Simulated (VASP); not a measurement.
A run of VASP 6.6.1 is set up as follows.

File INCAR:

```
PREC = Accurate
ENCUT = 520
EDIFF = 1E-7
ISMEAR = -1
SIGMA = 0.03
LREAL = F
LASPH = T
NELM = 150
ALGO = Normal
ISIF = 2
LWAVE = F
LCHARG = F
ISPIN = 2
MAGMOM = 0 0
LORBIT = 11
NUPDOWN = 0.0
LMAXMIX = 4
NBANDS = 22
```

File KPOINTS:

```
regular mesh
0
Gamma
  10 10 6
```

Contents of POSCAR:

```
HfSc
1.0
    3.2401204000      0.0000000000      0.0000000000
   -1.6200602000      2.8060265777      0.0000000000
    0.0000000000      0.0000000000      5.1041293100
Hf Sc
1 1
Direct
    0.6666666667      0.3333333333      0.5000000000
    0.3333333333      0.6666666667      0.0000000000
```

Potentials or basis: VASP PAW LDA potentials, release 64 (Hf_pv, Sc_sv).

Run with:

```bash
$ cat potpaw_LDA.64/Hf_pv/POTCAR potpaw_LDA.64/Sc_sv/POTCAR > POTCAR
$ mpirun -np 1 vasp_std > vasp.out
```

(1) Estimate the pressure.

## Answers

(1) -6.5 GPa.

Caveat: the cell stands under tension; the total moment is fixed, so each spin has its own Fermi level.

The LDA single point behind this (2 atoms in its input) needed 86 s of wall time on one MPI rank of AMD EPYC 7R13 (Zen 3). The host was shared with other jobs.
